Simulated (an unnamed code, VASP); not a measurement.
## Two plane-wave programs on AlNi

```
Al Ni
1.0
     2.58759    0.00000    0.00000
     0.00000    2.58759    0.00000
     0.00000    0.00000    4.63495
Al Ni
1 1
Cartesian
  0.0000 0.0000 2.3175
  0.0000 0.0000 0.0000
```

Alike in both runs: functional PBE; k mesh 22 × 22 × 12; occupations gaussian, width 0.1 eV; no spin polarisation.

The unnamed code relaxed the structure, and its values are those at the end. VASP's run is a single point on that final structure, the one shown.

|  | VASP | unnamed code |
| --- | --- | --- |
| version | VASP 6.6.1 | unnamed code |
| potentials or method | VASP PAW PBE potentials, release 64 (Al, Ni) | scalar-relativistic, plane waves, PAW |
| plane-wave cutoff (eV) | 520 | 420 |
| valence electrons in the cell | 13 | 21 |

VASP gave:

| Quantity | Value |
| --- | --- |
| gap on the k mesh at the Fermi level (eV) | none |
| pressure (GPa) | -0.5 |

Q: Estimate the unnamed code's values.

A: gap on the k mesh at the Fermi level (eV): none; pressure (GPa): 0.0.

A gap of «none» marks a metal or a gap that the smearing closes. VASP's potentials hold 13 valence electrons a cell and the unnamed code's 21, so a difference there can come from the potentials and not from the codes.

Time and hardware:

- unnamed code: 71 s of wall time on 1 thread of an Intel Xeon at 2.7 GHz, started by `dft run input.yaml --threads 1 --pin off --max-ram 2560MiB --backend cpu --events-out ev --progress --plain --runs-dir out`.

Each run was timed once on a host shared with other jobs, which can slow it. The unnamed code's time covers its whole relaxation, of 5 steps. The unnamed code was a development build. These times show the scale of the cost.
